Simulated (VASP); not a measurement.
SiC3:

```
CELL_PARAMETERS angstrom
3.18548 0.00000 0.00000
0.00000 3.18548 0.00000
0.00000 0.00000 3.18548
ATOMIC_POSITIONS crystal
Si 0.00000 0.00000 0.00000
C 0.00000 0.50000 0.50000
C 0.50000 0.00000 0.50000
C 0.50000 0.50000 0.00000
```

The cell was generated, and may not be a known phase.

| Property | Result |
| --- | --- |
| Program | VASP 6.6.1 |
| Task | relaxation of cell and atoms |
| Functional | PBE |
| Potentials or basis | VASP PAW PBE potentials, release 64 (Si, C) |
| Cutoff | 600 eV |
| k mesh | 6 × 6 × 6 |
| Occupations | gaussian, width 0.1 eV |
| Spin | no spin polarisation |

At the start: pressure 4.5 GPa; volume 8.08 Å³/atom.

Q: Where does the relaxation end?

A: Over 3 steps the energy falls by 3.0 meV/atom and the volume is 8.30 Å³/atom (+2.7 %); space group Pm-3m (No. 221, to 0.1 Å) before and after.

Step by step:
| step | energy change (eV) | largest force (eV/Å) | pressure (GPa) | volume (Å³) |
| --- | --- | --- | --- | --- |
| 1 | 0.0000 | 0.0000 | 4.54 | 32.32 |
| 2 | -0.0114 | 0.0000 | -1.03 | 33.41 |
| 3 | -0.0121 | 0.0000 | 0.00 | 33.19 |

Final structure:
```yaml
crystal:
  lattice:
    - [3.21374, 0.00000, 0.00000]
    - [0.00000, 3.21374, 0.00000]
    - [0.00000, 0.00000, 3.21374]
  atoms:
    - { symbol: Si, position: [0.00000, 0.00000, 0.00000] }
    - { symbol: C, position: [0.00000, 0.50000, 0.50000] }
    - { symbol: C, position: [0.50000, 0.00000, 0.50000] }
    - { symbol: C, position: [0.50000, 0.50000, 0.00000] }
```

Time and hardware: the PBE cell relaxation behind this (4 atoms in its input) needed 15 s (wall time) on one MPI rank of Intel Xeon (Emerald Rapids). Launch command: `mpirun -np 1 vasp_std > vasp.out`. The host was shared, so the time is rough.
